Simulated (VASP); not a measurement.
Write the native input for VASP 6.6.1 that does the following.

* Task: single point
* Functional: PBE
* Potentials or basis: VASP PAW PBE potentials, release 64 (Tb_3, N), 4f in core
* Cutoff: 600 eV
* k mesh: 6 × 6 × 6
* Occupations: gaussian, width 0.1 eV
* Spin: no spin polarisation
* Dipole correction: no
* Further INCAR settings: ALGO = Normal; EDIFF = 1e-06; NBANDS = 18

The structure of Tb2N lies in POSCAR:

```
Tb2N
1.0
   -1.5652116249      1.5652116249      5.9115348319
    1.5652116249     -1.5652116249      5.9115348319
    1.5652116249      1.5652116249     -5.9115348319
Tb N
2 1
Direct
    0.6192554164      0.6192554164      0.0000000000
    0.3807445836      0.3807445836      0.0000000000
    0.0000000000      0.0000000000      0.0000000000
```

The cell was generated, and may not be a known phase.

One way to write it, as run:

INCAR

```
ALGO = Normal ; EDIFF = 1E-6
ENCUT = 600 ; GGA = PE
GGA_COMPAT = False ; ISIF = 2
ISMEAR = 0 ; LASPH = True
LCHARG = False ; LMAXMIX = 6
LREAL = False ; LWAVE = False
NBANDS = 18 ; NELM = 200
PREC = Accurate ; SIGMA = 0.1
```

KPOINTS

```
k-points
0
Gamma
  6 6 6
```

Potentials or basis: VASP PAW PBE potentials, release 64 (Tb_3, N), 4f in core.

The run is started by

```console
$ cat potpaw_PBE.64/Tb_3/POTCAR potpaw_PBE.64/N/POTCAR > POTCAR
$ mpirun -np 1 vasp_std > vasp.out
```

It gave:

```json
{"Pressure": "0.1 GPa", "Largest force": "0.015 eV/Å", "Band gap on the k mesh": "zero (an odd number of electrons rules out a gap without spin polarisation)"}
```

Caveat: spin-orbit coupling is left out, which moves the levels of the heavy elements; the 4f electrons are frozen in the core, so they carry no moment and show no levels; the run has no spin polarisation.

Wall time 86 s on 1 thread of Intel(R) Xeon(R) Platinum 8259CL CPU @ 2.50GHz (Skylake/Cascade Lake) (shared host), peak memory 0.35 GiB.
